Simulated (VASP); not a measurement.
HfTaTiMo: single point with PBE

Crystal: HfTaTiMo.

```
Ti Mo Hf Ta
1.0
    -7.06209    4.69184    1.61499
     7.01627    4.61993   -1.60862
    -2.35942   -4.64921   -4.94641
Ti Mo Hf Ta
5 5 5 5
Direct
  0.05927 0.37573 0.93453
  0.25749 0.74802 0.49663
  0.64856 0.55523 0.69022
  0.82814 0.92652 0.27402
  0.46651 0.16283 0.10462
  0.09773 0.69655 0.80224
  0.61388 0.20958 0.81313
  0.39937 0.79474 0.18350
  0.80609 0.59617 0.40421
  0.88343 0.30067 0.19242
  0.13738 0.04106 0.69500
  0.18963 0.40115 0.59077
  0.68950 0.89379 0.58655
  0.32590 0.10272 0.41687
  0.99626 0.99805 0.01382
  0.55698 0.86480 0.92084
  0.34467 0.42867 0.27228
  0.75292 0.25217 0.50843
  0.50615 0.49947 0.00375
  0.94293 0.64444 0.09587
```

```yaml
Program: VASP 6.6.1
Task: single point
Functional: PBE
Potentials_or_basis: VASP PAW PBE potentials, release 64 (Ti_sv, Mo_sv, Hf_pv, Ta_pv)
Cutoff: 500 eV
k_mesh: 2 × 2 × 2, shifted
Occupations: gaussian, width 0.1 eV
Spin: no spin polarisation
```

| Quantity | Value |
| --- | --- |
| Pressure | -0.1 GPa |
| Largest force | 0.037 eV/Å |
| Band gap on the k mesh | zero (an odd number of electrons rules out a gap without spin polarisation) |

Forces on the atoms (eV/Å):
```
Ti  -0.007 -0.005  0.007
Ti  -0.003  0.006  0.022
Ti   0.009 -0.008  0.001
Ti  -0.001  0.014 -0.009
Ti   0.011 -0.015 -0.006
Mo   0.000  0.017  0.006
Mo   0.006 -0.013  0.025
Mo   0.004 -0.003 -0.036
Mo   0.005  0.000 -0.029
Mo  -0.026  0.017  0.004
Hf  -0.001  0.002 -0.010
Hf   0.013 -0.001 -0.001
Hf   0.015  0.002 -0.001
Hf  -0.029 -0.002  0.002
Hf  -0.003  0.003  0.003
Ta  -0.008  0.010  0.009
Ta   0.002 -0.017  0.006
Ta  -0.003 -0.006 -0.004
Ta   0.010 -0.012  0.022
Ta   0.005  0.010 -0.011
```

Stress tensor (GPa, compression positive):
```
-0.20  0.02  0.02
 0.02 -0.07  0.00
 0.02  0.00 -0.07
```

Levels at points of the mesh, in eV from the Fermi level:
```
           k point  band 115  band 116  band 117  band 118  band 119  band 120
(0.25, 0.25, 0.25)     -0.14     -0.09      0.06      0.16      0.21      0.32
```

Run time: 7 min on 1 thread of Intel(R) Xeon(R) 6975P-C (Granite Rapids), with other jobs on the host, peak memory 0.56 GiB.

Caveat: the k points lie up to 0.47 Å⁻¹ apart, too coarse for converged energies and pressures of a metal; spin-orbit coupling is left out, which moves the levels of the heavy elements.
